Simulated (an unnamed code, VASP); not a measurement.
**One calculation of Na3H2, two programs**

The input INCAR:

```
PREC = Accurate
ENCUT = 500
EDIFF = 1E-7
ISMEAR = 0
SIGMA = 0.1
LREAL = F
LASPH = T
NELM = 120
ALGO = Normal
ISIF = 3
LWAVE = F
LCHARG = F
GGA = PE
IBRION = 2
NSW = 90
EDIFFG = -0.04
GGA_COMPAT = F
NELMIN = 4
```

KPOINTS

```
Automatic mesh
0
Gamma
  6 6 6
```

The input POSCAR:

```
Na3H2
1.0
    1.6740748664      0.9665275748      7.7601861898
   -1.6740748664      0.9665275748      7.7601861898
    0.0000000000     -1.9330551495      7.7601861898
Na H
3 2
Direct
    0.0000000000      0.0000000000      0.0000000000
    0.2095000000      0.2095000000      0.2095000000
    0.7905000000      0.7905000000      0.7905000000
    0.4000000000      0.4000000000      0.4000000000
    0.6000000000      0.6000000000      0.6000000000
```

Input for the unnamed code:

```yaml
crystal:
  lattice:
    - [1.6740748664, 0.9665275748, 7.7601861898]
    - [-1.6740748664, 0.9665275748, 7.7601861898]
    - [0.0, -1.9330551495, 7.7601861898]
  atoms:
    - { symbol: Na, position: [0.0, 0.0, 0.0] }
    - { symbol: Na, position: [0.2095, 0.2095, 0.2095] }
    - { symbol: Na, position: [0.7905, 0.7905, 0.7905] }
    - { symbol: H, position: [0.4, 0.4, 0.4] }
    - { symbol: H, position: [0.6, 0.6, 0.6] }
basis:
  ecutwfc: 420
kpoints:
  mp_grid: { grid: [6, 6, 6] }
hamiltonian:
  xc: pbe
scf:
  occupations: { method: gaussian, width: 0.1 }
  lower_state_search: "off"
output:
  forces: true
  stress: true
  eigenvalues: true
relax:
  adjacent_minimum: "off"
  f_tol: 0.04
  max_steps: 70
  cell: { stress_tol: 0.4 }
```

Alike in both runs: task relaxation of cell and atoms; functional PBE; k mesh 6 × 6 × 6; occupations gaussian, width 0.1 eV; no spin polarisation.

|  | VASP | unnamed code |
| --- | --- | --- |
| version | VASP 6.6.1 | unnamed code |
| potentials or method | VASP PAW PBE potentials, release 64 (Na_pv, H), cutoff 500 eV | scalar-relativistic, plane waves, PAW |
| valence electrons in the cell | 23 | 29 |

|  | VASP | unnamed code | unnamed code less VASP |
| --- | --- | --- | --- |
| gap on the k mesh at the Fermi level, each at its own relaxed structure (eV) | none | none | - |
| relaxed volume (Å³/atom) | 18.04 | 18.17 | +0.122 |
| relaxed cell length with the largest relative difference (Å) | 9.113 | 9.135 | +0.0213 |

A gap of «none» marks a metal or a gap that the smearing closes. VASP's potentials hold 23 valence electrons a cell and the unnamed code's 29, so a difference there can come from the potentials and not from the codes.

The k mesh is coarse, so the values compare programs but aren't converged. Noted on VASP's run: the volume moved by over 15 %.

Run times:

|  | unnamed code | VASP |
| --- | --- | --- |
| wall time | 31 s | not given |
| run on | 1 thread | 1 core |
| processor | Arm Neoverse N1 | Intel Xeon 6975P-C (Granite Rapids) |
| launch command | `dft run input.yaml --threads 1 --pin off --max-ram 2560MiB --backend cpu --events-out ev --progress --plain --runs-dir out` | `mpirun -np 1 vasp_std > vasp.out` |

Each run was timed once on a host shared with other jobs, which can slow it. The unnamed code's time covers its whole relaxation, of 8 steps. The unnamed code was a development build.
